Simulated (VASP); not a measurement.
A run of VASP 6.6.1 is set up as follows.

INCAR

```
SYSTEM = Ag
PREC = Accurate
ENCUT = 500
EDIFF = 1E-6
ISMEAR = 0
SIGMA = 0.1
LREAL = .FALSE.
LASPH = .TRUE.
NELM = 120
ALGO = Normal
ISIF = 2
LWAVE = .FALSE.
LCHARG = .FALSE.
GGA = PS
IVDW = 13
NBANDS = 12
GGA_COMPAT = .FALSE.
```

KPOINTS

```
regular mesh
0
G
  18 18 18
  0 0 0
```

Contents of POSCAR:

```
Ag
1.0
    0.0000000000      2.0108724181      2.0108724181
    2.0108724181      0.0000000000      2.0108724181
    2.0108724181      2.0108724181      0.0000000000
Ag
1
Direct
    0.0000000000      0.0000000000      0.0000000000
```

Potentials or basis: VASP PAW PBE potentials, release 64 (Ag).

Run with:

```console
$ cat potpaw_PBE.64/Ag/POTCAR > POTCAR
$ mpirun -np 1 vasp_std > vasp.out
```

Problem. Predict the band gap on the k mesh.

Solution. Zero (an odd number of electrons rules out a gap without spin polarisation).

Problem. Predict the pressure.

Solution. -0.3 GPa.

Caveat: the PAW data sets were made with another functional, which shifts forces and pressure a little.

Time and hardware: the PBEsol+D4 single point behind this took 32 s of wall time on one MPI rank of Intel Xeon (Emerald Rapids). The host was shared with other jobs.
